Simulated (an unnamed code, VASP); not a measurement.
# Ta2C: VASP beside the unnamed code

POSCAR

```
Ta2C
1.0
    3.1059007354      0.0000000000      0.0000000000
   -1.5529503677      2.6897889385      0.0000000000
    0.0000000000      0.0000000000      4.9464000000
Ta C
2 1
Direct
    0.3333333333      0.6666666667      0.2520100000
    0.6666666667      0.3333333333      0.7479900000
    0.0000000000      0.0000000000      0.0000000000
```

INCAR.step1

```
ALGO = Normal ; EDIFF = 1E-4
ENCUT = 600 ; GGA = PE
ISMEAR = 0 ; LASPH = True
LCHARG = False ; LREAL = False
LWAVE = True ; NELM = 100
PREC = Accurate ; SIGMA = 0.1
```

File INCAR.step2:

```
ALGO = Normal ; EDIFF = 1E-7
EDIFFG = -0.04 ; ENCUT = 600
IBRION = 2 ; ISIF = 3
ISMEAR = 0 ; ISTART = 1
LASPH = True ; LCHARG = False
LMIXTAU = True ; LREAL = False
LWAVE = False ; METAGGA = R2SCAN
NELM = 100 ; NSW = 90
PREC = Accurate ; SIGMA = 0.1
```

Contents of KPOINTS:

```
k-points
0
Gamma
  6 6 4
```

Input for the unnamed code:

```yaml
crystal:
  lattice:
    - [3.1059007354, 0.0, 0.0]
    - [-1.5529503677, 2.6897889385, 0.0]
    - [0.0, 0.0, 4.9464]
  atoms:
    - { symbol: Ta, position: [0.3333333333, 0.6666666667, 0.25201] }
    - { symbol: Ta, position: [0.6666666667, 0.3333333333, 0.74799] }
    - { symbol: C, position: [0.0, 0.0, 0.0] }
basis:
  ecutwfc: 500
kpoints:
  mp_grid: { grid: [6, 6, 4] }
hamiltonian:
  xc: r2scan
scf:
  occupations: { method: gaussian, width: 0.1 }
  lower_state_search: "off"
output:
  forces: true
  stress: true
  eigenvalues: true
relax:
  adjacent_minimum: "off"
  f_tol: 0.04
  max_steps: 70
  cell: { stress_tol: 0.4 }
```

Alike in both runs: task relaxation of cell and atoms; functional r2SCAN; k mesh 6 × 6 × 4; occupations gaussian, width 0.1 eV; no spin polarisation.

|  | VASP | unnamed code |
| --- | --- | --- |
| version | VASP 6.6.1 | unnamed code |
| potentials or method | VASP PAW PBE potentials, release 64 (Ta_pv, C) | scalar-relativistic, plane waves, PAW |
| plane-wave cutoff (eV) | 600 | 500 |
| valence electrons in the cell | 26 | 30 |

VASP gave:

| Quantity | Value |
| --- | --- |
| gap on the k mesh at the Fermi level, each at its own relaxed structure (eV) | none |
| relaxed volume (Å³/atom) | 13.81 |
| relaxed length of the cell vector where the two differ most in proportion (Å) | 3.110 |

Estimate the unnamed code's values.

gap on the k mesh at the Fermi level, each at its own relaxed structure (eV): none; relaxed volume (Å³/atom): 13.78; relaxed length of the cell vector where the two differ most in proportion (Å): 3.107.

VASP's potentials were made for PBE, not for r2SCAN. A gap of «none» marks a metal or a gap that the smearing closes. VASP's potentials hold 26 valence electrons a cell and the unnamed code's 30, so a difference there can come from the potentials and not from the codes.

The k mesh is coarse, so the values compare programs but aren't converged. Neither program's run includes spin-orbit coupling.

Time and hardware:

- unnamed code: 18 s of wall time on 1 thread of an Arm Neoverse V1, started by `dft run input.yaml --threads 1 --pin off --max-ram 3072MiB --backend cpu --events-out ev --progress --plain --runs-dir out`.

Each run was timed once on a host shared with other jobs, which can slow it. The unnamed code's time covers its whole relaxation, of 5 steps. The unnamed code was a development build.
